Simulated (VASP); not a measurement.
CoSi (zincblende type): single point with PBE

CoSi (zincblende type):

```
Co Si
1.0
     0.00000    2.08910    2.08910
     2.08910    0.00000    2.08910
     2.08910    2.08910    0.00000
Co Si
1 1
Direct
  0.00000 0.00000 0.00000
  0.25000 0.25000 0.25000
```

```json
{"Program": "VASP 6.6.1", "Task": "single point", "Functional": "PBE", "Potentials or basis": "VASP PAW PBE potentials, release 64 (Co, Si)", "Cutoff": "520 eV", "k mesh": "15 × 15 × 15", "Occupations": "fermi-dirac, width 0.05 eV", "Spin": "no spin polarisation"}
```

```yaml
Pressure: 214.2 GPa
Band_gap_on_the_k_mesh: zero (an odd number of electrons rules out a gap without spin polarisation)
```

Levels at points of the mesh, in eV from the Fermi level:
| k point | band 2 | band 3 | band 4 | band 5 | band 6 | band 7 | band 8 | band 9 | band 10 | band 11 |
| --- | --- | --- | --- | --- | --- | --- | --- | --- | --- | --- |
| (0.00, 0.00, 0.00) | -4.66 | -4.66 | -4.66 | -2.83 | -2.83 | 9.44 | 9.44 | 9.44 | 12.37 | 12.37 |

Run time: 18 s on 1 thread of Intel Xeon 8259CL, on a shared host, peak memory 0.16 GiB.

Caveat: the cell stands under pressure; the run has no spin polarisation. Spin polarisation is off, so any magnetic state and its effect on volume and gap are missing.
